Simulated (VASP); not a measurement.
Input of a VASP 6.6.1 run:

File INCAR:

```
PREC = Accurate ; ENCUT = 500
EDIFF = 1E-8 ; ISMEAR = 0
SIGMA = 0.01 ; LREAL = F
LASPH = T ; NELM = 120
ALGO = Normal ; ISIF = 2
LWAVE = F ; LCHARG = T
IBRION = 8 ; NSW = 1
LEPSILON = T ; GGA_COMPAT = F
```

The input KPOINTS:

```
Automatic mesh
0
Gamma
  8 8 8
```

Contents of POSCAR:

```
SnSe
1.0
    0.0000000000      2.9657741552      2.9657741552
    2.9657741552      0.0000000000      2.9657741552
    2.9657741552      2.9657741552      0.0000000000
Sn Se
1 1
Direct
    0.0000000000      0.0000000000      0.0000000000
    0.5000000000      0.5000000000      0.5000000000
```

Potentials or basis: VASP PAW LDA potentials, release 64 (Sn_d, Se).

The run is started by

```sh
$ cat potpaw_LDA.64/Sn_d/POTCAR potpaw_LDA.64/Se/POTCAR > POTCAR
$ mpirun -np 1 vasp_std > vasp.out
```

(1) Predict the electronic dielectric tensor (diagonal).

(2) Estimate the Born charges (mean of the diagonal).

(3) What does it give for the highest phonon frequency at Γ, LO-TO splitting left out?

Results:

(1) 29.53.

(2) Sn +5.87; Se -5.87 e.

(3) 38 cm⁻¹.

Caveat: the cell stands under pressure or tension, which shifts response properties.

Timing: the LDA phonon run behind this needed 7.8 min on one MPI rank of Intel Xeon 8481C. The host was shared with other jobs, which can slow a run.
